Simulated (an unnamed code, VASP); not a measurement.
# SnO2: VASP beside the unnamed code

```
CELL_PARAMETERS angstrom
4.75855 0.00000 0.00000
0.00000 4.75855 0.00000
0.00000 0.00000 3.20012
ATOMIC_POSITIONS crystal
Sn 0.00000 0.00000 0.00000
Sn 0.50000 0.50000 0.50000
O 0.30644 0.30644 0.00000
O 0.19356 0.80644 0.50000
O 0.69356 0.69356 0.00000
O 0.80644 0.19356 0.50000
```

Change from the starting cell: strained cell.

Alike in both runs: functional LDA; k mesh 6 × 6 × 8; occupations gaussian, width 0.02 eV; no spin polarisation.

The unnamed code relaxed the structure, and its values are those at the end. VASP's run is a single point on that final structure, the one shown.

|  | VASP | unnamed code |
| --- | --- | --- |
| version | VASP 6.6.1 | unnamed code |
| potentials or method | VASP PAW LDA potentials, release 64 (Sn_d, O), cutoff 520 eV | scalar-relativistic, plane waves, PAW |
| valence electrons in the cell | 52 | 52 |

```csv
,VASP,unnamed code,unnamed code less VASP
gap on the k mesh at the Fermi level (eV),1.00,0.98,-0.028
least direct gap on the mesh (eV),1.00,0.98,-0.028
pressure (GPa),-2.5,-3.8,-1.29
rms of the force components (eV/Å),0.014,0.000,-0.0140
```

LDA's correlation is that of Perdew and Zunger in VASP and of Perdew and Wang (1992) in the unnamed code. The unnamed code's warnings: stress scf threshold loose.

Cost of the runs:

- unnamed code: 6 s of wall time on 4 threads of an Arm Neoverse V1, started by `dft run input.yaml --threads 4 --pin off --max-ram 12288MiB --backend cpu --events-out ev --progress --plain --runs-dir out`.

Each run was timed once on a host shared with other jobs, which can slow it. The unnamed code's time covers its whole relaxation, of 4 steps. The unnamed code was a development build.
